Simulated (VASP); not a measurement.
## Ta3AsAu2O13: single point with PBE

Ta3AsAu2O13:

```xyz
19
Lattice="6.0352 -3.6583 0.0000 6.0352 3.6583 0.0000 -0.9177 0.0000 5.3218" Properties=species:S:1:pos:R:3 pbc="T T T"
Ta    9.9347    0.0000    1.4480
Ta    3.8171   -1.5177    4.0937
Ta    3.8171    1.5177    4.0937
As    6.8167    0.0000    4.6764
Au    7.0341    1.9799    1.7004
Au    7.0341   -1.9799    1.7004
O     3.3472    0.0000    5.2115
O     5.2461   -2.3274    0.8301
O     5.2461    2.3274    0.8301
O     1.0434    0.0000    2.6506
O     5.8173    1.3586    4.1011
O     5.8173   -1.3586    4.1011
O    10.4757    0.0000    3.3383
O     8.1879   -1.1869    5.0975
O     8.1879    1.1869    5.0975
O     7.1385    0.0000    1.0172
O     8.7941   -1.4528    2.4935
O     8.7941    1.4528    2.4935
O     3.9638    0.0000    2.9058
```

This cell differs from its parent crystal: atoms taken out.

```yaml
Program: VASP 6.6.1
Task: single point
Functional: PBE
Potentials_or_basis: VASP PAW PBE potentials, release 64 (Ta_pv, As, Au, O)
Cutoff: 600 eV
k_mesh: 4 × 4 × 4
Occupations: gaussian, width 0.1 eV
Spin: no spin polarisation
Dipole_correction: no
Further_INCAR_settings: ALGO = Normal; EDIFF = 1e-06; NBANDS = 84
```

```
Pressure               : 0.9 GPa
Largest force          : 0.214 eV/Å
Band gap on the k mesh : 0.89 eV (least direct gap 0.94 eV)
```

Forces in eV/Å, atoms in the order of the input:
```
Ta  -0.023  0.000 -0.029
Ta   0.056 -0.204  0.031
Ta   0.056  0.204  0.031
As   0.133  0.000 -0.139
Au  -0.044 -0.079 -0.079
Au  -0.044  0.079 -0.079
O   -0.088  0.000  0.138
O    0.020  0.020 -0.018
O    0.020 -0.020 -0.018
O    0.004  0.000  0.135
O   -0.078  0.144 -0.054
O   -0.078 -0.144 -0.054
O    0.029  0.000  0.117
O    0.066 -0.076  0.004
O    0.066  0.076  0.004
O   -0.067  0.000  0.182
O   -0.019 -0.001 -0.009
O   -0.019  0.001 -0.009
O    0.012  0.000 -0.156
```

Stress tensor (GPa, compression positive):
```
 0.71  0.00 -0.03
 0.00  0.88  0.00
-0.03  0.00  1.01
```

Levels at points of the mesh, in eV from the valence-band top:
```tsv
k point	band 65	band 66	band 67	band 68	band 69	band 70	band 71	band 72	band 73	band 74
(0.00, 0.00, 0.00)	-1.24	-1.21	-1.13	-0.62	0.00	1.02	1.39	2.02	2.72	3.10
(0.50, 0.00, 0.00)	-1.24	-1.14	-0.93	-0.77	-0.17	1.13	1.56	1.96	2.73	2.90
(0.50, 0.50, 0.00)	-1.23	-1.20	-0.97	-0.80	-0.05	0.89	1.57	2.17	2.73	3.07
(0.00, 0.00, 0.50)	-1.40	-1.26	-1.04	-0.57	-0.02	1.05	1.57	1.94	2.75	3.03
(0.50, 0.00, 0.50)	-1.25	-1.04	-0.96	-0.71	-0.13	1.41	1.49	1.75	2.70	2.98
(0.50, 0.50, 0.50)	-1.20	-1.09	-0.97	-0.89	-0.09	0.92	1.62	2.12	2.60	2.86
```

Run time: 9 min on 1 thread of Intel(R) Xeon(R) 6975P-C (Granite Rapids), with other jobs on the host, peak memory 0.68 GiB.

Caveat: the cell differs from its parent crystal (atoms taken out); spin-orbit coupling is left out, which moves the levels of the heavy elements. A k mesh can miss the band edges.
